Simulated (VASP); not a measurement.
Input of a VASP 6.6.1 run:

Contents of INCAR:

```
PREC     = Accurate       # precision mode
ENCUT    = 500            # plane-wave cutoff, eV
EDIFF    = 1E-6           # SCF threshold, eV
ISMEAR   = 0              # smearing method
SIGMA    = 0.05           # smearing width, eV
LREAL    = F              # projectors in reciprocal space
LASPH    = T              # aspherical terms in the spheres
NELM     = 200            # most SCF steps
ALGO     = Normal         # electronic algorithm
ISIF     = 2              # what is computed and relaxed
LWAVE    = F              # write WAVECAR
LCHARG   = F              # write CHGCAR
MAGMOM   = 0 0 0 0 0 0    # initial moments
LORBIT   = 11             # projections on sites
LSORBIT  = T              # spin-orbit coupling
GGA_COMPAT= F            
LORBMOM  = T            
GGA      = PS             # functional
NBANDS   = 28             # bands
```

KPOINTS

```
regular mesh
0
Gamma
  7 7 7
```

The input POSCAR:

```
RbCl
1.0
    0.0000000000      3.2740000000      3.2740000000
    3.2740000000      0.0000000000      3.2740000000
    3.2740000000      3.2740000000      0.0000000000
Rb Cl
1 1
Direct
    0.0000000000      0.0000000000      0.0000000000
    0.5000000000      0.5000000000      0.5000000000
```

Potentials or basis: VASP PAW PBE potentials, release 64 (Rb_sv, Cl).

Launch:

```bash
$ cat potpaw_PBE.64/Rb_sv/POTCAR potpaw_PBE.64/Cl/POTCAR > POTCAR
$ mpirun -np 1 vasp_ncl > vasp.out
```

Question: Estimate the pressure.

Answer: 0.0 GPa.

Question: Predict the net moment.

Answer: 0.00 μB per cell.

Moments on the atoms (μB; x, y, z):
```
Rb  0.00 0.00 0.00
Cl  0.00 0.00 0.00
```

Caveat: the PAW data sets were made with another functional, which shifts forces and pressure a little.

The PBEsol single point with spin-orbit coupling behind this (2 atoms in its input) took 54 s of wall time on one MPI rank of Intel Xeon 6975P-C (Granite Rapids). The host was shared, so the time is rough.
